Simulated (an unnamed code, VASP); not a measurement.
One calculation of CsSnI3, two programs

```
CELL_PARAMETERS angstrom
6.11261 0.00000 0.00000
0.00000 6.11261 0.00000
0.00000 0.00000 6.39187
ATOMIC_POSITIONS crystal
Cs 0.00000 0.00000 0.00000
Sn 0.50000 0.50000 0.50000
I 0.00000 0.50000 0.50000
I 0.50000 0.00000 0.50000
I 0.50000 0.50000 0.00000
```

Change from the starting cell: strain -0.015 along x and y, +0.030 along z, atoms carried along.

Alike in both runs: task single point; functional PBE; k mesh 6 × 6 × 6; occupations gaussian, width 0.03 eV; no spin polarisation.

|  | VASP | unnamed code |
| --- | --- | --- |
| version | VASP 6.6.1 | unnamed code |
| potentials or method | VASP PAW PBE potentials, release 64 (Cs_sv, Sn_d, I) | scalar-relativistic, plane waves, PAW |
| plane-wave cutoff (eV) | 520 | 420 |
| valence electrons in the cell | 44 | 74 |

```tsv
	VASP	unnamed code	unnamed code less VASP
gap on the k mesh at the Fermi level (eV)	0.09	0.10	+0.006
least direct gap on the mesh (eV)	0.09	0.10	+0.006
pressure (GPa)	0.7	0.7	0.00
traceless stress, the component that is largest in VASP (GPa)	-1.03	-1.03	0.000
```

VASP's potentials hold 44 valence electrons a cell and the unnamed code's 74, so a difference there can come from the potentials and not from the codes.

Spin-orbit coupling is off throughout.

Cost of the runs:

- unnamed code: 29 s of wall time on 1 thread of an Arm Neoverse V1, started by `dft run input.yaml --threads 1 --pin off --max-ram 2560MiB --backend cpu --events-out ev --progress --plain --runs-dir out`.

Each time is that of a single run on a shared host, so it is rough. A run may also have computed things that aren't shown. The unnamed code was a development build. These times show the scale of the cost.
